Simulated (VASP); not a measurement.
Set up this calculation in VASP 6.6.1, as the native input.

```
Task                   : single point
Functional             : r2SCAN
Potentials or basis    : VASP PAW PBE potentials, release 64 (Sn_d)
Cutoff                 : 550 eV
k mesh                 : 5 × 5 × 5
Occupations            : methfessel-paxton, width 0.2 eV
Spin                   : no spin polarisation
Dipole correction      : no
Further INCAR settings : ALGO = Normal; EDIFF = 1e-06; NBANDS = 13
```

Crystal: Sn.

```
CELL_PARAMETERS angstrom
-1.72654 1.77555 2.33834
1.72654 -1.77555 2.33834
1.72654 1.77555 -2.33834
ATOMIC_POSITIONS crystal
Sn 0.00000 0.00000 0.00000
```

The input as run:

POSCAR

```
Sn
1.0
   -1.7265390000      1.7755470000      2.3383420000
    1.7265390000     -1.7755470000      2.3383420000
    1.7265390000      1.7755470000     -2.3383420000
Sn
1
Direct
    0.0000000000      0.0000000000      0.0000000000
```

INCAR.step1

```
PREC = Accurate
ENCUT = 550
ISMEAR = 1
SIGMA = 0.2
LREAL = F
LASPH = T
NELM = 120
NBANDS = 13
GGA = PE
ALGO = Normal
EDIFF = 1E-5
LWAVE = T
LCHARG = F
GGA_COMPAT = F
```

INCAR.step2

```
PREC = Accurate
ENCUT = 550
EDIFF = 1E-6
ISMEAR = 1
SIGMA = 0.2
LREAL = F
LASPH = T
NELM = 120
ALGO = Normal
ISIF = 2
LWAVE = F
LCHARG = F
METAGGA = R2SCAN
LMIXTAU = T
NBANDS = 13
ISTART = 1
GGA_COMPAT = F
```

KPOINTS

```
regular mesh
0
Gamma
  5 5 5
```

Potentials or basis: VASP PAW PBE potentials, release 64 (Sn_d).

The run is started by

```bash
$ cat potpaw_PBE.64/Sn_d/POTCAR > POTCAR
$ cp INCAR.step1 INCAR
$ mpirun -np 1 vasp_std > vasp.out
$ cp INCAR.step2 INCAR
$ mpirun -np 1 vasp_std > vasp.out
```

Results of the run:

- Pressure: -2.0 GPa
- Band gap on the k mesh: zero (bands 7 and 8 overlap by 8.58 eV)

Caveat: the k points lie up to 0.45 Å⁻¹ apart, too coarse for converged energies and pressures of a metal; the PAW data sets were made with another functional, which shifts forces and pressure a little; spin-orbit coupling is left out, which moves the levels of the heavy elements.

Run time: 45 s on 1 thread of Intel Xeon 8481C, on a shared host, peak memory 0.16 GiB.
